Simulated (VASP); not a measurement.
# BeH2 (Fm-3m) in VASP: notebook

The runs below take BeH2 through single point, relaxation of cell and atoms, with PBE.

Program: VASP 6.6.1. These are calculated values, not measurements. Logs are shortened: lines on timing, memory, paths and dates and some standing lists are left out, and cuts for length are marked.

## Step 1: The cell of the first run

Symmetry: Fm-3m, No. 225, cubic system. The conventional cell has a = 3.958 Å, b = 3.958 Å, c = 3.958 Å, α = 90.00°, β = 90.00°, γ = 90.00°. Be (site symmetry m-3m) has 8 H at 1.71 Å within 2.3 Å. Within 2.3 Å of H (site symmetry -43m) lie 4 Be at 1.71 Å and 6 H at 1.98 Å.

The cell was generated, and may not be a known phase.

## Step 2: Single point, PBE

INCAR reads:

```
SYSTEM = BeH2
ALGO = Normal
EDIFF = 1E-6
ENCUT = 600
GGA = PE
GGA_COMPAT = .False.
ISIF = 2
ISMEAR = 0
LASPH = .True.
LCHARG = .False.
LREAL = .False.
LWAVE = .False.
NBANDS = 9
NELM = 120
PREC = Accurate
SIGMA = 0.1
```

KPOINTS reads:

```
k-points
0
Gamma
  20 20 20
  0 0 0
```

POSCAR reads:

```
BeH2
1.0
    0.0000000000      1.9789051571      1.9789051571
    1.9789051571      0.0000000000      1.9789051571
    1.9789051571      1.9789051571      0.0000000000
Be H
1 2
Direct
    0.0000000000      0.0000000000      0.0000000000
    0.2500000000      0.2500000000      0.2500000000
    0.7500000000      0.7500000000      0.7500000000
```

Potentials or basis: VASP PAW PBE potentials, release 64 (Be, H).

Run with:

```bash
cat potpaw_PBE.64/Be/POTCAR potpaw_PBE.64/H/POTCAR > POTCAR
mpirun -np 1 vasp_std > vasp.out
```

OUTCAR:

```text
SYSTEM = BeH2
   EDIFF = 1E-6
   ENCUT = 600
   GGA = PE
   ISIF = 2
   ISMEAR = 0
   LASPH = .True.
   LREAL = .False.
   NELM = 120
   PREC = Accurate

 ion  position               nearest neighbor table
   1  0.000  0.000  0.000-
   2  0.250  0.250  0.250-
   3  0.750  0.750  0.750-

  LATTYP: Found a face centered cubic cell.
 ALAT       =     3.9578103142

  Lattice vectors:

 A1 = (   0.0000000000,   1.9789051571,   1.9789051571)
 A2 = (   1.9789051571,   0.0000000000,   1.9789051571)
 A3 = (   1.9789051571,   1.9789051571,   0.0000000000)

Analysis of symmetry for initial positions (statically):
=====================================================================
 Subroutine PRICEL returns:
 Original cell was already a primitive cell.

 Routine SETGRP: Setting up the symmetry group for a
 face centered cubic supercell.

 Subroutine GETGRP returns: Found 48 space group operations
 (whereof 48 operations were pure point group operations)
 out of a pool of 48 trial point group operations.

The static configuration has the point symmetry O_h .

Analysis of symmetry for dynamics (positions and initial velocities):
=====================================================================
 Subroutine PRICEL returns:
 Original cell was already a primitive cell.

 Routine SETGRP: Setting up the symmetry group for a
 face centered cubic supercell.

 Subroutine GETGRP returns: Found 48 space group operations
 (whereof 48 operations were pure point group operations)
 out of a pool of 48 trial point group operations.

The dynamic configuration has the point symmetry O_h .

 Subroutine INISYM returns: Found 48 space group operations
 (whereof 48 operations are pure point group operations),
 and found     1 'primitive' translations

----------------------------------------------------------------------------------------

                                     Primitive cell

  volume of cell :      15.4990

  direct lattice vectors                    reciprocal lattice vectors
     0.000000000  1.978905157  1.978905157    -0.252664964  0.252664964  0.252664964
     1.978905157  0.000000000  1.978905157     0.252664964 -0.252664964  0.252664964
     1.978905157  1.978905157  0.000000000     0.252664964  0.252664964 -0.252664964

  length of vectors
     2.798594512  2.798594512  2.798594512     0.437628555  0.437628555  0.437628555

  position of ions in fractional coordinates (direct lattice)
[... 86 lines left out ...]
   NFREE  =      0    steps in history (QN), initial steepest desc. (CG)
   ISIF   =      2    stress and relaxation
   ISYM   =      2    0-nonsym 1-usesym 2-fastsym
   POTIM  = 0.5000    time-step for ionic-motion
   TEBEG  =    0.0;   TEEND  =   0.0 temperature during run
   PSTRESS=    0.0 pullay stress
   NELECT =       4.0000    total number of electrons
   NUPDOWN=      -1.0000    fix difference up-down
   EMIN   =  10.00;   EMAX   =-10.00  energy-range for DOS
   EFERMI =   0.00;   METHOD = LEGACY
   ISMEAR =     0;   SIGMA  =   0.10  broadening in eV -4-tet -1-fermi 0-gaus
   EFERMI_NEDOS =   21; number of points for ismear=-14 and -15
   IALGO  =     38    algorithm
   IMIX   =      4    mixing-type and parameters
     AMIX     =   0.40;   BMIX     =  1.00
     AMIX_MAG =   1.60;   BMIX_MAG =  1.00
  volume/ion in A,a.u.               =       5.17        34.86
  Fermi-wavevector in a.u.,A,eV,Ry     =   1.042301  1.969663 14.781254  1.086392
  Thomas-Fermi vector in A             =   2.176960
   LORBIT       =      0    0 simple, 1 ext, 2 COOP (PROOUT), +10 PAW based schemes
   GGA     = PE    functional components
   LHFCALC =     F    Hartree Fock is set to
   AEXX    =    0.0000 exact exchange contribution
   IVDW    =     0    specifies the selected vdW correction
   LEPSILON=     F    determine dielectric tensor
   LRPA    =     F    only Hartree local field effects (RPA)
 non-spin polarized calculation
 Gauss-broadening in eV      SIGMA  =   0.10
  energy-cutoff  :      600.00
  volume of cell :       15.50
 maximum number of plane-waves:       534
   NGX = 11   NGY = 11   NGZ = 11

 number of electron       3.9999999 magnetization

 Free energy of the ion-electron system (eV)
  ---------------------------------------------------
  ext. energy  EPLUGINS =         0.00000000
  ---------------------------------------------------
  free energy    TOTEN  =        -9.17929118 eV

  energy without entropy =       -9.17687185  energy(sigma->0) =       -9.17808152

 E-fermi :   5.3315     XC(G=0): -10.1245

 val. band max:        5.3228025188   @ k =   0.3000   0.2500   0.0000
 cond. band min:       5.3396807137   @ k =   0.4500   0.4000   0.0000
 fundamental gap:      0.0168781949
 Fermi energy:         5.3315368582

 k-point     1 :       0.0000    0.0000    0.0000
  band No.  band energies     occupation
      1      -8.6201      2.00000
      2       9.1437      0.00000
      3      14.6643      0.00000
      4      14.6643      0.00000
      5      14.6643      0.00000
      6      20.2368      0.00000
      7      20.2368      0.00000
      8      20.2368      0.00000
      9      25.0166      0.00000
[... 265 lines left out ...]
 k-point    24 :      -0.3500    0.0500    0.0000
  band No.  band energies     occupation
      1      -5.4109      2.00000
      2       0.8973      2.00000
      3      11.8689      0.00000
      4      12.9503      0.00000
      5      14.5431      0.00000
      6      17.2430      0.00000
      7      20.0562      0.00000
      8      21.3696      0.00000
      9      27.5835      0.00000

 [... further k-points ...]

------------------------ aborting loop because EDIFF is reached ----------------------------------------

  FORCE on cell =-STRESS in cart. coord.  units (eV):
  Direction    XX          YY          ZZ          XY          YZ          ZX
  --------------------------------------------------------------------------------------
  -------------------------------------------------------------------------------------
  Total        0.0017652      0.0017652      0.0017652      0.0000000     -0.0000000     -0.0000000
  in kB        0.1824701      0.1824701      0.1824701      0.0000000     -0.0000000     -0.0000000
  external PRESSURE =       0.1824701 kB  Pullay stress =       0.0000000 kB

 VOLUME and BASIS-vectors are now :
 -----------------------------------------------------------------------------
  energy-cutoff  :      600.00
  volume of cell :       15.50
      direct lattice vectors                 reciprocal lattice vectors
     0.000000000  1.978905157  1.978905157    -0.252664964  0.252664964  0.252664964
     1.978905157  0.000000000  1.978905157     0.252664964 -0.252664964  0.252664964
     1.978905157  1.978905157  0.000000000     0.252664964  0.252664964 -0.252664964

 POSITION                                       TOTAL-FORCE (eV/Angst)
 -----------------------------------------------------------------------------------
      0.00000      0.00000      0.00000         0.000000      0.000000      0.000000
      0.98945      0.98945      0.98945         0.000000      0.000000      0.000000
      2.96836      2.96836      2.96836        -0.000000     -0.000000     -0.000000
 -----------------------------------------------------------------------------------
    total drift:                                0.000000      0.000000      0.000000

  FREE ENERGIE OF THE ION-ELECTRON SYSTEM (eV)
  ---------------------------------------------------
  free  energy   TOTEN  =        -9.1792911789 eV

  energy  without entropy=       -9.1768718520  energy(sigma->0) =       -9.17808152
```

OSZICAR:

```text
N       E                     dE             d eps       ncg     rms          rms(c)
DAV:   1    -0.371265234507E+01   -0.37127E+01   -0.22472E+03  4616   0.418E+02
DAV:   2    -0.932685935589E+01   -0.56142E+01   -0.53575E+01  6348   0.572E+01
DAV:   3    -0.940630791619E+01   -0.79449E-01   -0.77682E-01  5578   0.543E+00
DAV:   4    -0.940638659919E+01   -0.78683E-04   -0.78678E-04  6232   0.163E-01
DAV:   5    -0.940638662446E+01   -0.25274E-07   -0.25611E-07  5401   0.252E-03    0.337E+00
DAV:   6    -0.924192321291E+01    0.16446E+00   -0.85407E-02  5039   0.120E+00    0.183E+00
DAV:   7    -0.917906661848E+01    0.62857E-01   -0.13010E-01  5015   0.161E+00    0.215E-01
DAV:   8    -0.918007751710E+01   -0.10109E-02   -0.54886E-03  5032   0.411E-01    0.192E-01
DAV:   9    -0.917929166486E+01    0.78585E-03   -0.12607E-03  5008   0.149E-01    0.116E-02
DAV:  10    -0.917929116930E+01    0.49556E-06   -0.29243E-05  5735   0.358E-02    0.429E-03
DAV:  11    -0.917929117888E+01   -0.95738E-08   -0.70470E-07  5006   0.642E-03
   1 F= -.91792912E+01 E0= -.91780815E+01  d E =-.241933E-02
```

Run time: 23 s. Hardware: 1 thread of Intel Xeon 8259CL, shared host; peak memory 0.17 GiB.

Results:

```
Free energy            : -9.1793 eV
Pressure               : 0.0 GPa
Band gap on the k mesh : zero (bands 2 and 3 overlap by 4.82 eV)
```

## Step 3: Relaxation of cell and atoms, PBE

This run uses another cell than the first one, of 5.14 Å³/atom.

INCAR reads:

```
SYSTEM = BeH2
PREC = Accurate ; ENCUT = 600
EDIFF = 1E-7 ; ISMEAR = 0
SIGMA = 0.1 ; LREAL = .False.
LASPH = .True. ; NELM = 120
ALGO = Normal ; ISIF = 3
LWAVE = .False. ; LCHARG = .False.
GGA = PE ; IBRION = 2
NSW = 100 ; EDIFFG = -0.01
GGA_COMPAT = .False. ; NELMIN = 4
```

KPOINTS reads:

```
regular mesh
0
Gamma
  20 20 20
  0 0 0
```

POSCAR reads:

```
BeH2
1.0
    0.0000000000      1.9759032999      1.9759032999
    1.9759032999      0.0000000000      1.9759032999
    1.9759032999      1.9759032999      0.0000000000
Be H
1 2
Direct
    0.0000000000      0.0000000000      0.0000000000
    0.2500000000      0.2500000000      0.2500000000
    0.7500000000      0.7500000000      0.7500000000
```

Potentials or basis: VASP PAW PBE potentials, release 64 (Be, H).

Run with:

```bash
cat potpaw_PBE.64/Be/POTCAR potpaw_PBE.64/H/POTCAR > POTCAR
mpirun -np 1 vasp_std > vasp.out
```

OUTCAR:

```text
SYSTEM = BeH2
   PREC = Accurate
   ENCUT = 600
   EDIFF = 1E-7
   ISMEAR = 0
   LREAL = .False.
   LASPH = .True.
   NELM = 120
   ISIF = 3
   GGA = PE
   IBRION = 2
   NSW = 100
   EDIFFG = -0.01
   NELMIN = 4

 ion  position               nearest neighbor table
   1  0.000  0.000  0.000-
   2  0.250  0.250  0.250-
   3  0.750  0.750  0.750-

  LATTYP: Found a face centered cubic cell.
 ALAT       =     3.9518065998

  Lattice vectors:

 A1 = (   0.0000000000,   1.9759032999,   1.9759032999)
 A2 = (   1.9759032999,   0.0000000000,   1.9759032999)
 A3 = (   1.9759032999,   1.9759032999,   0.0000000000)

Analysis of symmetry for initial positions (statically):
=====================================================================
 Subroutine PRICEL returns:
 Original cell was already a primitive cell.

 Routine SETGRP: Setting up the symmetry group for a
 face centered cubic supercell.

 Subroutine GETGRP returns: Found 48 space group operations
 (whereof 48 operations were pure point group operations)
 out of a pool of 48 trial point group operations.

The static configuration has the point symmetry O_h .

Analysis of symmetry for dynamics (positions and initial velocities):
=====================================================================
 Subroutine PRICEL returns:
 Original cell was already a primitive cell.

 Routine SETGRP: Setting up the symmetry group for a
 face centered cubic supercell.

[... 175 lines left out ...]

 POSITION                                       TOTAL-FORCE (eV/Angst)
 -----------------------------------------------------------------------------------
      0.00000      0.00000      0.00000         0.000000      0.000000      0.000000
      0.98795      0.98795      0.98795        -0.000000     -0.000000     -0.000000
      2.96385      2.96385      2.96385         0.000000      0.000000      0.000000
 -----------------------------------------------------------------------------------
    total drift:                                0.000000      0.000000      0.000000

  FREE ENERGIE OF THE ION-ELECTRON SYSTEM (eV)
  ---------------------------------------------------
  free  energy   TOTEN  =        -9.1791655998 eV

  energy  without entropy=       -9.1767441233  energy(sigma->0) =       -9.17795486

--------------------------------------- Ionic step        2  -------------------------------------------

 number of electron       3.9999999 magnetization

 Free energy of the ion-electron system (eV)
  ---------------------------------------------------
  ext. energy  EPLUGINS =         0.00000000
  ---------------------------------------------------
  free energy    TOTEN  =        -9.17923186 eV

  energy without entropy =       -9.17681090  energy(sigma->0) =       -9.17802138

 E-fermi :   5.3519     XC(G=0): -10.1333

 val. band max:        5.3455312223   @ k =   0.3000   0.2500   0.0000
 cond. band min:       5.3609202779   @ k =   0.4500   0.4000   0.0000
 fundamental gap:      0.0153890556
 Fermi energy:         5.3518676433

 k-point     1 :       0.0000    0.0000    0.0000
  band No.  band energies     occupation
      1      -8.6226      2.00000
      2       9.1762      0.00000
      3      14.7023      0.00000
      4      14.7023      0.00000
      5      14.7023      0.00000
      6      20.2767      0.00000
[... 199 lines left out ...]
 k-point    24 :      -0.3500    0.0500    0.0000
  band No.  band energies     occupation
      1      -5.4086      2.00000
      2       0.9109      2.00000
      3      11.9013      0.00000
      4      12.9843      0.00000
      5      14.5831      0.00000
      6      17.2860      0.00000

 [... further k-points ...]

------------------------ aborting loop because EDIFF is reached ----------------------------------------

  FORCE on cell =-STRESS in cart. coord.  units (eV):
  Direction    XX          YY          ZZ          XY          YZ          ZX
  --------------------------------------------------------------------------------------
  -------------------------------------------------------------------------------------
  Total        0.0239807      0.0239807      0.0239807      0.0000000     -0.0000000      0.0000000
  in kB        2.4852193      2.4852193      2.4852193      0.0000000     -0.0000000      0.0000000
  external PRESSURE =       2.4852193 kB  Pullay stress =       0.0000000 kB

 VOLUME and BASIS-vectors are now :
 -----------------------------------------------------------------------------
  energy-cutoff  :      600.00
  volume of cell :       15.46
      direct lattice vectors                 reciprocal lattice vectors
     0.000000000  1.977238463  1.977238463    -0.252877945  0.252877945  0.252877945
     1.977238463 -0.000000000  1.977238463     0.252877945 -0.252877945  0.252877945
     1.977238463  1.977238463 -0.000000000     0.252877945  0.252877945 -0.252877945

 POSITION                                       TOTAL-FORCE (eV/Angst)
 -----------------------------------------------------------------------------------
      0.00000      1.97724      1.97724         0.000000      0.000000      0.000000
      0.98862      0.98862      0.98862        -0.000000     -0.000000     -0.000000
      2.96586      2.96586      2.96586         0.000000      0.000000      0.000000
 -----------------------------------------------------------------------------------
    total drift:                                0.000000      0.000000     -0.000000

  FREE ENERGIE OF THE ION-ELECTRON SYSTEM (eV)
  ---------------------------------------------------
  free  energy   TOTEN  =        -9.1792318574 eV

  energy  without entropy=       -9.1768109017  energy(sigma->0) =       -9.17802138

 reached required accuracy - stopping structural energy minimisation
```

OSZICAR:

```text
N       E                     dE             d eps       ncg     rms          rms(c)
DAV:   1    -0.230640919204E+01   -0.23064E+01   -0.22402E+03  3090   0.630E+02
DAV:   2    -0.930878707928E+01   -0.70024E+01   -0.63527E+01  4446   0.717E+01
DAV:   3    -0.940616881083E+01   -0.97382E-01   -0.97373E-01  3420   0.895E+00
DAV:   4    -0.940623286379E+01   -0.64053E-04   -0.64052E-04  4350   0.241E-01
DAV:   5    -0.940623291821E+01   -0.54414E-07   -0.54872E-07  3420   0.374E-03    0.338E+00
DAV:   6    -0.924195727315E+01    0.16428E+00   -0.88608E-02  3108   0.179E+00    0.183E+00
DAV:   7    -0.917895862052E+01    0.62999E-01   -0.13442E-01  3330   0.239E+00    0.214E-01
DAV:   8    -0.917989972346E+01   -0.94110E-03   -0.56466E-03  3264   0.585E-01    0.188E-01
DAV:   9    -0.917916628759E+01    0.73344E-03   -0.11733E-03  3354   0.206E-01    0.132E-02
DAV:  10    -0.917916524735E+01    0.10402E-05   -0.31379E-05  3804   0.520E-02    0.429E-03
DAV:  11    -0.917916558653E+01   -0.33918E-06   -0.89220E-07  3390   0.926E-03    0.188E-03
DAV:  12    -0.917916559984E+01   -0.13320E-07   -0.13132E-07  3294   0.335E-03
   1 F= -.91791656E+01 E0= -.91779549E+01  d E =-.917917E+01
       N       E                     dE             d eps       ncg     rms          rms(c)
DAV:   1    -0.917923319028E+01   -0.67604E-04   -0.13936E-04  3156   0.136E-01    0.853E-03
DAV:   2    -0.917923240725E+01    0.78303E-06   -0.41547E-07  3750   0.591E-03    0.478E-03
DAV:   3    -0.917923190578E+01    0.50146E-06   -0.38438E-07  3186   0.501E-03    0.518E-04
DAV:   4    -0.917923185739E+01    0.48396E-07   -0.12148E-08  1572   0.856E-04
   2 F= -.91792319E+01 E0= -.91780214E+01  d E =-.662575E-04
```

CONTCAR:

```text
BeH2
   1.00000000000000
     0.0000000000000000    1.9772384630166389    1.9772384630166389
     1.9772384630166389   -0.0000000000000000    1.9772384630166389
     1.9772384630166389    1.9772384630166389   -0.0000000000000000
  Be              H
     1     2
Direct
     1.0000000000000000    0.0000000000000000    0.0000000000000000
     0.2500000000000000    0.2500000000000000    0.2500000000000000
     0.7500000000000000    0.7500000000000000    0.7500000000000000

  0.00000000E+00  0.00000000E+00  0.00000000E+00
  0.00000000E+00  0.00000000E+00  0.00000000E+00
  0.00000000E+00  0.00000000E+00  0.00000000E+00
```

Run time: 16 s. Hardware: 1 thread of Intel Xeon 8259CL, shared host; peak memory 0.16 GiB.

What came out:

```yaml
Free_energy: -9.1792 eV
Relaxed_volume: 5.15 Å³/atom
Relaxed_cell: a = 2.796 Å, b = 2.796 Å, c = 2.796 Å, α = 60.00°, β = 60.00°, γ = 60.00°
Space_group_after_relaxing_to_0.1_Å: Fm-3m (No. 225)
Energy_gained_by_relaxing: 0.0 meV/atom
Ionic_steps: 2
Pressure_after_relaxing: 0.2 GPa
Band_gap_on_the_k_mesh: zero (bands 2 and 3 overlap by 4.83 eV)
```

Final structure:
```xyz
3
Lattice="0.0000 1.9772 1.9772 1.9772 0.0000 1.9772 1.9772 1.9772 0.0000" Properties=species:S:1:pos:R:3 pbc="T T T"
Be    0.0000    1.9772    1.9772
H     0.9886    0.9886    0.9886
H     2.9659    2.9659    2.9659
```

Levels at points of the mesh, in eV from the Fermi level:
| k point | band 1 | band 2 | band 3 | band 4 | band 5 |
| --- | --- | --- | --- | --- | --- |
| (0.00, 0.00, 0.00) | -13.97 | 3.82 | 9.35 | 9.35 | 9.35 |
| (0.50, 0.00, 0.00) | -8.58 | -7.47 | 7.21 | 7.21 | 10.53 |
| (0.50, 0.50, 0.00) | -8.48 | -1.30 | -1.01 | 3.04 | 3.04 |
